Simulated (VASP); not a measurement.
A run of VASP 6.6.1 is set up as follows.

The input INCAR:

```
SYSTEM = Sr3Hf
  ALGO = Fast
  EDIFF = 1E-6
  ENCUT = 520
  GGA = PE
  ISIF = 2
  ISMEAR = 0
  LASPH = .True.
  LCHARG = .False.
  LREAL = .False.
  LWAVE = .False.
  NBANDS = 28
  NELM = 100
  PREC = Accurate
  SIGMA = 0.1
```

Contents of KPOINTS:

```
k-points
0
Gamma
  10 10 10
  0 0 0
```

The input POSCAR:

```
Sr3Hf
1.0
    0.0000000000      4.3226915207      4.3226915207
    4.3226915207      0.0000000000      4.3226915207
    4.3226915207      4.3226915207      0.0000000000
Sr Hf
3 1
Direct
    0.7500000000      0.7500000000      0.7500000000
    0.5000000000      0.5000000000      0.5000000000
    0.2500000000      0.2500000000      0.2500000000
    0.0000000000      0.0000000000      0.0000000000
```

Potentials or basis: VASP PAW PBE potentials, release 64 (Sr_sv, Hf_pv).

The run is started by

```sh
$ cat potpaw_PBE.64/Sr_sv/POTCAR potpaw_PBE.64/Hf_pv/POTCAR > POTCAR
$ mpirun -np 1 vasp_std > vasp.out
```

Predict the band gap on the k mesh.

zero (bands 20 and 21 overlap by 0.29 eV).

Predict the pressure.

0.0 GPa.

Caveat: spin-orbit coupling is left out, which moves the levels of the heavy elements.

Run time: the PBE single point behind this (4 atoms in its input) needed 6.6 min of wall time on one MPI rank of Intel Xeon Platinum 8488C (Sapphire Rapids). The host was shared with other jobs, which can slow a run.
